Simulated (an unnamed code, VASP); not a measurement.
One calculation of YHf2O2, two programs

Contents of INCAR:

```
SYSTEM = YHf2O2
PREC = Accurate ; ENCUT = 600
EDIFF = 1E-6 ; ISMEAR = 0
SIGMA = 0.1 ; LREAL = .FALSE.
LASPH = .TRUE. ; NELM = 60
ALGO = Normal ; ISIF = 3
LWAVE = .FALSE. ; LCHARG = .FALSE.
GGA = PE ; IBRION = 2
NSW = 90 ; EDIFFG = -0.04
```

KPOINTS

```
Automatic mesh
0
G
  6 6 4
  0 0 0
```

The input POSCAR:

```
YHf2O2
1.0
    4.1498902100      0.0000000000      0.0000000000
   -2.0749451100      3.5939103500      0.0000000000
    0.0000000000      0.0000000000      6.7756270500
Y Hf O
1 2 2
Direct
    0.0000000000      0.0000000000      0.0000000000
    0.6666666700      0.3333333300      0.6304727800
    0.3333333300      0.6666666700      0.3695272200
    0.6666666700      0.3333333300      0.2489787000
    0.3333333300      0.6666666700      0.7510213000
```

Input for the unnamed code:

```yaml
crystal:
  lattice:
    - [4.14989021, 0.0, 0.0]
    - [-2.07494511, 3.59391035, 0.0]
    - [0.0, 0.0, 6.77562705]
  atoms:
    - { symbol: "Y", position: [0.0, 0.0, 0.0] }
    - { symbol: Hf, position: [0.66666667, 0.33333333, 0.63047278] }
    - { symbol: Hf, position: [0.33333333, 0.66666667, 0.36952722] }
    - { symbol: O, position: [0.66666667, 0.33333333, 0.2489787] }
    - { symbol: O, position: [0.33333333, 0.66666667, 0.7510213] }
basis:
  ecutwfc: 420
kpoints:
  mp_grid: { grid: [6, 6, 4] }
hamiltonian:
  xc: pbe
scf:
  occupations: { method: gaussian, width: 0.1 }
  lower_state_search: "off"
output:
  forces: true
  stress: true
  eigenvalues: true
relax:
  adjacent_minimum: "off"
  f_tol: 0.04
  max_steps: 70
  cell: { stress_tol: 0.4 }
```

Change from the starting cell: species swapped into the EuMg2Bi2 type (P-3m1, No. 164).

Alike in both runs: task relaxation of cell and atoms; functional PBE; k mesh 6 × 6 × 4; occupations gaussian, width 0.1 eV; no spin polarisation.

|  | VASP | unnamed code |
| --- | --- | --- |
| version | VASP 6.6.1 | unnamed code |
| potentials or method | VASP PAW PBE potentials, release 64 (Y_sv, Hf_pv, O), cutoff 600 eV | scalar-relativistic, plane waves, PAW |
| valence electrons in the cell | 43 | 75 |

|  | VASP | unnamed code | unnamed code less VASP |
| --- | --- | --- | --- |
| gap on the k mesh at the Fermi level, each at its own relaxed structure (eV) | none | none | - |
| relaxed volume (Å³/atom) | 14.87 | 14.98 | +0.113 |
| relaxed cell length with the largest relative difference (Å) | 3.249 | 3.258 | +0.0086 |

A gap of «none» marks a metal or a gap that the smearing closes. VASP's potentials hold 43 valence electrons a cell and the unnamed code's 75, so a difference there can come from the potentials and not from the codes.

Neither program's run includes spin-orbit coupling. Noted on VASP's run: the volume moved by over 15 %.

How long it took:

|  | unnamed code | VASP |
| --- | --- | --- |
| wall time | 136 s | not given |
| run on | 1 thread | 1 core |
| processor | Intel Xeon Platinum 8259CL (Skylake/Cascade Lake) | Intel Xeon 6975P-C (Granite Rapids) |
| launch command | `dft run input.yaml --threads 1 --pin off --max-ram 2560MiB --backend cpu --events-out ev --progress --plain --runs-dir out` | `mpirun -np 1 vasp_std > vasp.out` |

Each time is that of a single run on a shared host, so it is rough. The unnamed code's time covers its whole relaxation, of 18 steps. The unnamed code was a development build.
